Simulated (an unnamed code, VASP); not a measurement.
# One calculation of TePdO, two programs

```
Pd O Te
1.0
     3.58300    0.00000    0.00000
    -1.79150    3.10297    0.00000
     0.00000    0.00000   29.60273
Pd O Te
1 1 1
Direct
  0.00000 0.00000 0.31095
  0.33333 0.66667 0.33939
  0.66667 0.33333 0.26174
```

Alike in both runs: task single point; functional PBE; k mesh 12 × 12 × 1; occupations fermi-dirac, width 0.02 eV; no spin polarisation.

|  | VASP | unnamed code |
| --- | --- | --- |
| version | VASP 6.6.1 | unnamed code |
| potentials or method | VASP PAW PBE potentials, release 64 (Pd, O, Te) | plane waves, PAW |
| plane-wave cutoff (eV) | 520 | 420 |
| valence electrons in the cell | 22 | 40 |

|  | VASP | unnamed code | unnamed code less VASP |
| --- | --- | --- | --- |
| rms of the force components (eV/Å) | 0.127 | 0.140 | +0.0126 |

Atom by atom the forces differ by 0.013 eV/Å (rms over components). VASP's potentials hold 22 valence electrons a cell and the unnamed code's 40, so a difference there can come from the potentials and not from the codes.

Neither program's run includes spin-orbit coupling.

Cost of the runs:

- unnamed code: 12 s of wall time on 2 threads of an Arm Neoverse V1, started by `dft run input.yaml --threads 2 --pin off --max-ram 2764MiB --backend cpu --events-out ev --progress --plain --runs-dir out`.

Each time is that of a single run on a host shared with other jobs, which can slow it. A run may also have computed things that aren't shown. The unnamed code was a development build.
